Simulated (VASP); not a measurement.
# KBr (I4/mmm) in VASP: a series of runs

The runs below take KBr through single point, with PBE.

All numbers are computed with VASP 6.6.1; they aren't measurements. Logs are shortened: lines on timing, memory, paths and dates and some standing lists are left out, and cuts for length are marked.

## Step 1: The cell of the first run

It takes space group I4/mmm (No. 139, tetragonal). Conventional cell: a = 4.191 Å, b = 4.191 Å, c = 6.585 Å, α = 90.00°, β = 90.00°, γ = 90.00°. K (site symmetry 4/mmm) has 6 Br at 2.96 to 3.29 Å within 3.9 Å. Br (site symmetry 4/mmm) has 6 K at 2.96 to 3.29 Å within 3.9 Å.

## Step 2: Single point, PBE

INCAR

```
PREC = Accurate
ENCUT = 500
EDIFF = 1E-6
ISMEAR = 0
SIGMA = 0.05
LREAL = F
LASPH = T
NELM = 120
ALGO = Normal
ISIF = 2
LWAVE = F
LCHARG = T
GGA = PE
LELF = T
LVHAR = T
NBANDS = 15
GGA_COMPAT = F
```

KPOINTS

```
Automatic mesh
0
Gamma
  6 6 6
```

POSCAR

```
KBr
1.0
    0.0000000000      2.9632500000      3.2925000000
    2.9632500000      0.0000000000      3.2925000000
    2.9632500000      2.9632500000      0.0000000000
K Br
1 1
Direct
    0.0000000000      0.0000000000      0.0000000000
    0.5000000000      0.5000000000      0.5000000000
```

Potentials or basis: VASP PAW PBE potentials, release 64 (K_sv, Br).

Launch:

```
$ cat potpaw_PBE.64/K_sv/POTCAR potpaw_PBE.64/Br/POTCAR > POTCAR
$ mpirun -np 1 vasp_std > vasp.out
```

OUTCAR:

```text
PREC = Accurate
   ENCUT = 500
   EDIFF = 1E-6
   ISMEAR = 0
   LREAL = F
   LASPH = T
   NELM = 120
   ISIF = 2
   GGA = PE

 ion  position               nearest neighbor table
   1  0.000  0.000  0.000-   2 2.96   2 2.96   2 2.96   2 2.96   2 3.29   2 3.29
   2  0.500  0.500  0.500-   1 2.96   1 2.96   1 2.96   1 2.96   1 3.29   1 3.29

  LATTYP: Found a body centered tetragonal cell.
 ALAT       =     4.1906683387
 C/A-ratio  =     1.5713484026

  Lattice vectors:

 A1 = (  -2.9632500000,   0.0000000000,   3.2925000000)
 A2 = (   2.9632500000,   0.0000000000,   3.2925000000)
 A3 = (   0.0000000000,   2.9632500000,  -3.2925000000)

Analysis of symmetry for initial positions (statically):
=====================================================================
 Subroutine PRICEL returns:
 Original cell was already a primitive cell.

 Routine SETGRP: Setting up the symmetry group for a
 body centered tetragonal supercell.

 Subroutine GETGRP returns: Found 16 space group operations
 (whereof 16 operations were pure point group operations)
 out of a pool of 16 trial point group operations.

The static configuration has the point symmetry D_4h.

Analysis of symmetry for dynamics (positions and initial velocities):
=====================================================================
 Subroutine PRICEL returns:
 Original cell was already a primitive cell.

 Routine SETGRP: Setting up the symmetry group for a
 body centered tetragonal supercell.

 Subroutine GETGRP returns: Found 16 space group operations
 (whereof 16 operations were pure point group operations)
 out of a pool of 16 trial point group operations.

The dynamic configuration has the point symmetry D_4h.

 Subroutine INISYM returns: Found 16 space group operations
 (whereof 16 operations are pure point group operations),
 and found     1 'primitive' translations

----------------------------------------------------------------------------------------

                                     Primitive cell

  volume of cell :      57.8219

  direct lattice vectors                    reciprocal lattice vectors
     0.000000000  2.963250000  3.292500000    -0.168733654  0.168733654  0.151860289
     2.963250000  0.000000000  3.292500000     0.168733654 -0.168733654  0.151860289
     2.963250000  2.963250000  0.000000000     0.168733654  0.168733654 -0.151860289

  length of vectors
     4.429605717  4.429605717  4.190668339     0.282849146  0.282849146  0.282849146

  position of ions in fractional coordinates (direct lattice)
     0.000000000  0.000000000  0.000000000
     0.500000000  0.500000000  0.500000000

  ion indices of the primitive-cell ions
   primitive index   ion index
                 1           1
                 2           2

----------------------------------------------------------------------------------------

 KPOINTS: Automatic mesh

Automatic generation of k-mesh.
 Grid dimensions read from file:
 generate k-points for:    6    6    6

 Generating k-lattice:

  Cartesian coordinates                     Fractional coordinates (reciprocal lattice)
    -0.028122276  0.028122276  0.025310048     0.166666667  0.000000000  0.000000000
     0.028122276 -0.028122276  0.025310048     0.000000000  0.166666667  0.000000000
     0.028122276  0.028122276 -0.025310048     0.000000000  0.000000000  0.166666667

  Length of vectors
     0.047141524  0.047141524  0.047141524

  Shift w.r.t. Gamma in fractional coordinates (k-lattice)
     0.000000000  0.000000000  0.000000000

 Subroutine IBZKPT returns following result:
 ===========================================

 Found     30 irreducible k-points:

 Following reciprocal coordinates:
            Coordinates               Weight
  0.000000  0.000000  0.000000      1.000000
  0.166667 -0.000000  0.000000      8.000000
  0.333333  0.000000  0.000000      8.000000
  0.500000  0.000000  0.000000      4.000000
  0.166667  0.166667  0.000000      2.000000
  0.333333  0.166667  0.000000      8.000000
[... 16 lines left out ...]
  0.333333  0.000000  0.333333      4.000000
  0.500000  0.000000  0.333333     16.000000
 [... further k-points ...]
   k-points           NKPTS =     30   k-points in BZ     NKDIM =     30   number of bands    NBANDS=     15
   number of dos      NEDOS =    301   number of ions     NIONS =      2
   total plane-waves  NPLWV =  32768
   dimension x,y,z NGX =    32 NGY =   32 NGZ =   32
   dimension x,y,z NGXF=    64 NGYF=   64 NGZF=   64
   ions per type =               1   1
   NGX,Y,Z   is equivalent  to a cutoff of  12.01, 12.01, 12.69 a.u.
   NGXF,Y,Z  is equivalent  to a cutoff of  24.02, 24.02, 25.39 a.u.
 SYSTEM =  unknown system
   PREC   = accura    normal or accurate (medium, high low for compatibility)
   ISTART =      0    job   : 0-new  1-cont  2-samecut
   ICHARG =      2    charge: 1-file 2-atom 10-const
   ISPIN  =      1    spin polarized calculation?
   LNONCOLLINEAR =      F non collinear calculations
   LSORBIT =      F    spin-orbit coupling
   LASPH  =      T    aspherical Exc in radial PAW
   ENCUT  =  500.0 eV  36.75 Ry    6.06 a.u.   8.08  8.08  7.64*2*pi/ulx,y,z
   NELM   =    120;   NELMIN=  2; NELMDL= -5     # of ELM steps
   EDIFF  = 0.1E-05   stopping-criterion for ELM
   LREAL  =      F    real-space projection
   EDIFFG = 0.1E-04   stopping-criterion for IOM
   NSW    =      0    number of steps for IOM
   IBRION =     -1    ionic relax: 0-MD 1-quasi-New 2-CG
   NFREE  =      0    steps in history (QN), initial steepest desc. (CG)
   ISIF   =      2    stress and relaxation
   ISYM   =      2    0-nonsym 1-usesym 2-fastsym
   POTIM  = 0.5000    time-step for ionic-motion
   TEBEG  =    0.0;   TEEND  =   0.0 temperature during run
   PSTRESS=    0.0 pullay stress
   NELECT =      16.0000    total number of electrons
   NUPDOWN=      -1.0000    fix difference up-down
   EMIN   =  10.00;   EMAX   =-10.00  energy-range for DOS
   EFERMI =   0.00;   METHOD = LEGACY
   ISMEAR =     0;   SIGMA  =   0.05  broadening in eV -4-tet -1-fermi 0-gaus
   EFERMI_NEDOS =   21; number of points for ismear=-14 and -15
   IALGO  =     38    algorithm
   IMIX   =      4    mixing-type and parameters
     AMIX     =   0.40;   BMIX     =  1.00
     AMIX_MAG =   1.60;   BMIX_MAG =  1.00
  volume/ion in A,a.u.               =      28.91       195.10
  Fermi-wavevector in a.u.,A,eV,Ry     =   1.066803  2.015964 15.484350  1.138068
  Thomas-Fermi vector in A             =   2.202399
   LORBIT       =      0    0 simple, 1 ext, 2 COOP (PROOUT), +10 PAW based schemes
   GGA     = PE    functional components
   LHFCALC =     F    Hartree Fock is set to
   AEXX    =    0.0000 exact exchange contribution
   IVDW    =     0    specifies the selected vdW correction
   LEPSILON=     F    determine dielectric tensor
   LRPA    =     F    only Hartree local field effects (RPA)
 non-spin polarized calculation
 Gauss-broadening in eV      SIGMA  =   0.05
  energy-cutoff  :      500.00
  volume of cell :       57.82
 maximum number of plane-waves:      1482
   NGX = 17   NGY = 17   NGZ = 15

 number of electron      15.9999999 magnetization

 Free energy of the ion-electron system (eV)
  ---------------------------------------------------
  ext. energy  EPLUGINS =         0.00000000
  ---------------------------------------------------
  free energy    TOTEN  =        -5.81780220 eV

  energy without entropy =       -5.81780220  energy(sigma->0) =       -5.81780220

 E-fermi :  -0.4341     XC(G=0):  -8.2653

 val. band max:       -0.6369587848   @ k =   0.0000   0.0000   0.0000
 cond. band min:       4.2982118755   @ k =   0.0000   0.0000   0.0000
 fundamental gap:      4.9351706603
 Fermi energy:        -0.4341304546

 k-point     1 :       0.0000    0.0000    0.0000
  band No.  band energies     occupation
      1     -28.0921      2.00000
      2     -13.3495      2.00000
      3     -11.6116      2.00000
      4     -11.6116      2.00000
      5     -11.5734      2.00000
      6      -0.8213      2.00000
      7      -0.6370      2.00000
      8      -0.6370      2.00000
      9       4.2982      0.00000
     10       6.3432      0.00000
     11       7.1221      0.00000
     12       7.1221      0.00000
     13       7.7026      0.00000
     14       8.0645      0.00000
     15      11.4498      0.00000

 k-point     2 :       0.1667   -0.0000    0.0000
  band No.  band energies     occupation
      1     -28.0873      2.00000
      2     -13.4494      2.00000
      3     -11.6063      2.00000
      4     -11.5865      2.00000
      5     -11.4666      2.00000
      6      -1.2343      2.00000
      7      -0.9152      2.00000
      8      -0.8107      2.00000
      9       5.0549      0.00000
     10       6.6499      0.00000
     11       7.1643      0.00000
     12       7.4939      0.00000
     13       8.2359      0.00000
     14       8.6272      0.00000
     15      12.5616      0.00000

 k-point     3 :       0.3333    0.0000    0.0000
  band No.  band energies     occupation
      1     -28.0775      2.00000
      2     -13.6175      2.00000
      3     -11.6033      2.00000
      4     -11.5955      2.00000
      5     -11.2125      2.00000
      6      -2.0587      2.00000
      7      -1.1994      2.00000
      8      -1.1261      2.00000
      9       5.9961      0.00000
     10       7.5085      0.00000
     11       8.1632      0.00000
     12       8.5143      0.00000
     13       9.5148      0.00000
     14      10.0167      0.00000
     15      11.5674      0.00000

 k-point     4 :       0.5000    0.0000    0.0000
  band No.  band energies     occupation
      1     -28.0726      2.00000
      2     -13.6908      2.00000
      3     -11.6119      2.00000
      4     -11.5901      2.00000
      5     -11.0932      2.00000
      6      -2.4090      2.00000
      7      -1.3252      2.00000
      8      -1.2709      2.00000
      9       6.2812      0.00000
     10       8.2104      0.00000
     11       9.6013      0.00000
     12       9.6625      0.00000
     13       9.6815      0.00000
     14      10.5777      0.00000
     15      10.6718      0.00000
[... 307 lines left out ...]
 k-point    22 :      -0.3333    0.5000    0.1667
  band No.  band energies     occupation
      1     -28.0716      2.00000
      2     -13.3805      2.00000
      3     -11.7380      2.00000
      4     -11.7154      2.00000
      5     -11.4021      2.00000
      6      -1.7899      2.00000
      7      -1.4207      2.00000
      8      -1.1605      2.00000
      9       5.9480      0.00000
     10       8.1613      0.00000
     11       8.1875      0.00000
     12       9.2367      0.00000
     13      10.0423      0.00000
     14      10.5645      0.00000
     15      11.2845      0.00000

 k-point    23 :       0.3333    0.0000    0.3333
  band No.  band energies     occupation
      1     -28.0707      2.00000
      2     -13.4132      2.00000
      3     -11.7160      2.00000
      4     -11.6203      2.00000
      5     -11.4838      2.00000
      6      -1.8469      2.00000
      7      -1.1031      2.00000
      8      -1.0214      2.00000
      9       5.1647      0.00000
     10       6.5082      0.00000
     11       8.7787      0.00000
     12       9.7882      0.00000
     13      10.0554      0.00000
     14      10.2704      0.00000
     15      11.5912      0.00000

 k-point    24 :       0.5000    0.0000    0.3333
  band No.  band energies     occupation
      1     -28.0661      2.00000
      2     -13.3380      2.00000
      3     -11.7578      2.00000
      4     -11.6514      2.00000
      5     -11.5589      2.00000
      6      -1.7185      2.00000
      7      -1.3101      2.00000
      8      -1.1700      2.00000
      9       5.3272      0.00000
     10       7.5173      0.00000
     11       8.9803      0.00000
     12       9.4481      0.00000
     13       9.9737      0.00000
     14      10.4344      0.00000
     15      11.4188      0.00000

 [... further k-points ...]

------------------------ aborting loop because EDIFF is reached ----------------------------------------

  FORCE on cell =-STRESS in cart. coord.  units (eV):
  Direction    XX          YY          ZZ          XY          YZ          ZX
  --------------------------------------------------------------------------------------
  -------------------------------------------------------------------------------------
  Total        3.8435500      3.8435500      0.8219400      0.0000000      0.0000000     -0.0000000
  in kB      106.5002816    106.5002816     22.7749984      0.0000000      0.0000000     -0.0000000
  external PRESSURE =      78.5918539 kB  Pullay stress =       0.0000000 kB

 VOLUME and BASIS-vectors are now :
 -----------------------------------------------------------------------------
  energy-cutoff  :      500.00
  volume of cell :       57.82
      direct lattice vectors                 reciprocal lattice vectors
     0.000000000  2.963250000  3.292500000    -0.168733654  0.168733654  0.151860289
     2.963250000  0.000000000  3.292500000     0.168733654 -0.168733654  0.151860289
     2.963250000  2.963250000  0.000000000     0.168733654  0.168733654 -0.151860289

 POSITION                                       TOTAL-FORCE (eV/Angst)
 -----------------------------------------------------------------------------------
      0.00000      0.00000      0.00000         0.000000      0.000000      0.000000
      2.96325      2.96325      3.29250        -0.000000     -0.000000     -0.000000
 -----------------------------------------------------------------------------------
    total drift:                                0.000000     -0.000000     -0.000000

  FREE ENERGIE OF THE ION-ELECTRON SYSTEM (eV)
  ---------------------------------------------------
  free  energy   TOTEN  =        -5.8178021959 eV

  energy  without entropy=       -5.8178021959  energy(sigma->0) =       -5.81780220
```

It took 22 s on 1 thread of Intel Xeon 8259CL, shared host; peak memory 0.18 GiB.

What came out:

```yaml
Free_energy: -5.8178 eV
Pressure: 7.9 GPa
Band_gap_on_the_k_mesh: 4.94 eV
```

Caveat: the stress differs along the axes, from 2 to 11 GPa.

## Step 3: Single point, PBE (strain -0.1000 x Voigt [1, 1, 0, 0, 0, 0])

INCAR

```
SYSTEM = KBr
ALGO = Normal ; EDIFF = 1E-6
ENCUT = 520 ; GGA = PE
ISIF = 2 ; ISMEAR = 0
LASPH = .TRUE. ; LCHARG = .FALSE.
LREAL = .FALSE. ; LWAVE = .FALSE.
NBANDS = 15 ; NELM = 80
PREC = Accurate ; SIGMA = 0.05
```

KPOINTS

```
k-points
0
G
  6 6 6
  0 0 0
```

POSCAR is that of step 2.

Potentials or basis: VASP PAW PBE potentials, release 64 (K_sv, Br).

Launch:

```
$ cat potpaw_PBE.64/K_sv/POTCAR potpaw_PBE.64/Br/POTCAR > POTCAR
$ mpirun -np 1 vasp_std > vasp.out
```

It took 11 s on 1 thread of Intel Xeon 6975P-C (Granite Rapids), shared host; peak memory 0.2 GiB.

The run converged. Its results:

```
Free energy            : -5.8179 eV
Pressure               : 7.9 GPa
Band gap on the k mesh : 4.94 eV
```

Stress tensor (GPa, compression positive):
```
10.65  0.00  0.00
 0.00 10.65  0.00
 0.00  0.00  2.28
```

Levels at points of the mesh, in eV from the valence-band top:
```tsv
k point	band 5	band 6	band 7	band 8	band 9	band 10	band 11	band 12
(0.00, 0.00, 0.00)	-10.94	-0.18	0.00	0.00	4.94	6.98	7.76	7.76
(0.50, 0.00, 0.00)	-10.46	-1.77	-0.69	-0.63	6.92	8.85	10.24	10.30
(0.50, 0.50, 0.00)	-11.03	-1.28	-0.27	-0.27	5.50	8.05	9.42	10.36
(0.50, 0.00, 0.50)	-11.00	-0.99	-0.51	-0.46	5.40	7.94	9.78	10.53
```

Caveat: the cell differs from its parent crystal (strain -0.1000 x Voigt [1, 1, 0, 0, 0, 0]); the stress differs along the axes, from 2 to 11 GPa.

## Step 4: Single point, PBE (strain -0.0750 x Voigt [1, 1, 0, 0, 0, 0])

INCAR

```
SYSTEM = KBr
PREC     = Accurate       ! precision mode
ENCUT    = 520            ! plane-wave cutoff, eV
EDIFF    = 1E-6           ! SCF threshold, eV
ISMEAR   = 0              ! smearing method
SIGMA    = 0.05           ! smearing width, eV
LREAL    = .FALSE.        ! projectors in reciprocal space
LASPH    = .TRUE.         ! aspherical terms in the spheres
NELM     = 100            ! most SCF steps
ALGO     = Normal         ! electronic algorithm
ISIF     = 2              ! what is computed and relaxed
LWAVE    = .FALSE.        ! write WAVECAR
LCHARG   = .TRUE.         ! write CHGCAR
GGA      = PE             ! functional
LELF     = .TRUE.         ! ELF
LVHAR    = .TRUE.       
NBANDS   = 15             ! bands
```

KPOINTS

```
Automatic mesh
0
G
  6 6 6
  0 0 0
```

POSCAR

```
KBr
1.0
    0.0000000000      3.0455625000      3.2925000000
    3.0455625000      0.0000000000      3.2925000000
    3.0455625000      3.0455625000      0.0000000000
K Br
1 1
Direct
    0.0000000000      0.0000000000      0.0000000000
    0.5000000000      0.5000000000      0.5000000000
```

Launch:

```
$ cat potpaw_PBE.64/K_sv/POTCAR potpaw_PBE.64/Br/POTCAR > POTCAR
$ mpirun -np 1 vasp_std > vasp.out
```

Wall time 12 s (1 thread of Intel Xeon 6975P-C (Granite Rapids), shared host); peak memory 0.2 GiB.

The run converged. Its results:

```
Free energy            : -5.9948 eV
Pressure               : 5.3 GPa
Band gap on the k mesh : 4.84 eV
```

Stress tensor (GPa, compression positive):
```
6.93 0.00 0.00
0.00 6.93 0.00
0.00 0.00 1.90
```

Levels at points of the mesh, in eV from the valence-band top:
```
           k point  band 4  band 5  band 6  band 7  band 8  band 9  band 10  band 11  band 12  band 13
(0.00, 0.00, 0.00)  -11.01  -10.99   -0.11    0.00    0.00    4.84     7.19     7.74     7.74     8.35
(0.50, 0.00, 0.00)  -11.00  -10.60   -1.59   -0.56   -0.53    6.87     8.73    10.15    10.17    10.26
(0.50, 0.50, 0.00)  -11.06  -11.06   -1.13   -0.27   -0.27    5.64     7.81     9.44    10.15    10.24
(0.50, 0.00, 0.50)  -11.11  -11.05   -0.95   -0.43   -0.42    5.56     7.78     9.67    10.30    10.49
```

Caveat: the cell differs from its parent crystal (strain -0.0750 x Voigt [1, 1, 0, 0, 0, 0]); the stress differs along the axes, from 2 to 7 GPa.

## Step 5: Single point, PBE (strain +0.0500 x Voigt [1, 1, 0, 0, 0, 0])

INCAR

```
PREC     = Accurate       # precision mode
ENCUT    = 520            # plane-wave cutoff, eV
EDIFF    = 1E-6           # SCF threshold, eV
ISMEAR   = 0              # smearing method
SIGMA    = 0.05           # smearing width, eV
LREAL    = False          # projectors in reciprocal space
LASPH    = True           # aspherical terms in the spheres
NELM     = 60             # most SCF steps
ALGO     = Normal         # electronic algorithm
ISIF     = 2              # what is computed and relaxed
LWAVE    = False          # write WAVECAR
LCHARG   = False          # write CHGCAR
GGA      = PE             # functional
NBANDS   = 15             # bands
```

KPOINTS

```
Automatic mesh
0
Gamma
  6 6 6
```

POSCAR

```
KBr
1.0
    0.0000000000      3.4571250000      3.2925000000
    3.4571250000      0.0000000000      3.2925000000
    3.4571250000      3.4571250000      0.0000000000
K Br
1 1
Direct
    0.0000000000      0.0000000000      0.0000000000
    0.5000000000      0.5000000000      0.5000000000
```

Launch:

```
$ cat potpaw_PBE.64/K_sv/POTCAR potpaw_PBE.64/Br/POTCAR > POTCAR
$ mpirun -np 1 vasp_std > vasp.out
```

Run time: 13 s. Hardware: 1 thread of Intel Xeon 6975P-C (Granite Rapids), shared host; peak memory 0.21 GiB.

It converged, with:

- Free energy: -6.2104 eV
- Pressure: -0.4 GPa
- Band gap on the k mesh: 4.20 eV

Stress tensor (GPa, compression positive):
```
-0.78  0.00  0.00
 0.00 -0.78  0.00
 0.00  0.00  0.31
```

Levels at points of the mesh, in eV from the valence-band top:
```tsv
k point	band 6	band 7	band 8	band 9	band 10	band 11
(0.00, 0.00, 0.00)	-0.01	-0.01	0.00	4.20	7.48	7.48
(0.50, 0.00, 0.00)	-1.02	-0.27	-0.27	6.39	7.87	9.49
(0.50, 0.50, 0.00)	-0.69	-0.29	-0.29	5.90	6.93	9.19
(0.50, 0.00, 0.50)	-0.74	-0.26	-0.22	5.97	6.84	8.92
```

Caveat: the cell differs from its parent crystal (strain +0.0500 x Voigt [1, 1, 0, 0, 0, 0]).

## Step 6: Summary

| cell | cutoff (eV) | gap on the mesh (eV) | pressure (GPa) |
| --- | --- | --- | --- |
| a = 4.430, b = 4.430, c = 4.191 Å, angles 61.8, 61.8, 56.5°, 2 atoms | 500 | 4.94 | 7.9 |
| a = 4.430, b = 4.430, c = 4.191 Å, angles 61.8, 61.8, 56.5°, 2 atoms | 520 | 4.94 | 7.9 |
| a = 4.485, b = 4.485, c = 4.307 Å, angles 61.3, 61.3, 57.4°, 2 atoms | 520 | 4.84 | 5.3 |
| a = 4.774, b = 4.774, c = 4.889 Å, angles 59.2, 59.2, 61.6°, 2 atoms | 520 | 4.20 | -0.4 |

Alike in all rows: task single point; level PBE; potentials or basis VASP PAW PBE potentials, release 64 (K_sv, Br); no spin polarisation; k mesh 6 × 6 × 6; smearing gaussian 0.05 eV.

Caveats: the stress differs along the axes, from 2 to 11 GPa (at least some runs); the stress differs along the axes, from 2 to 7 GPa (at least some runs).

Absolute energies hang on the potentials; compare differences alone.
